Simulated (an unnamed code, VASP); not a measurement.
## Al in VASP and in the unnamed code

```
CELL_PARAMETERS angstrom
2.90968 0.00000 0.00000
-1.45484 2.51985 0.00000
0.00000 0.00000 4.69219
ATOMIC_POSITIONS crystal
Al 0.33333 0.66667 0.25000
Al 0.66667 0.33333 0.75000
```

Alike in both runs: task single point; functional LDA; k mesh 14 × 14 × 8; occupations fermi-dirac, width 0.1 eV; no spin polarisation.

|  | VASP | unnamed code |
| --- | --- | --- |
| version | VASP 6.6.1 | unnamed code |
| potentials or method | VASP PAW LDA potentials, release 64 (Al), cutoff 520 eV | plane waves (420 eV) with PAW, scalar-relativistic |
| valence electrons in the cell | 6 | 6 |

```csv
,VASP,unnamed code,unnamed code less VASP
pressure (GPa),-5.2,-5.2,-0.03
"traceless stress, the component that is largest in VASP (GPa)",0.90,0.89,-0.011
```

LDA's correlation is that of Perdew and Zunger in VASP and of Perdew and Wang (1992) in the unnamed code.

Cost of the runs:

- unnamed code: 0.71 s of wall time on 2 threads of an Arm Neoverse V2.

Each run was timed once on a shared host, so it is rough. A run may also have computed things that aren't shown. The unnamed code was a development build.
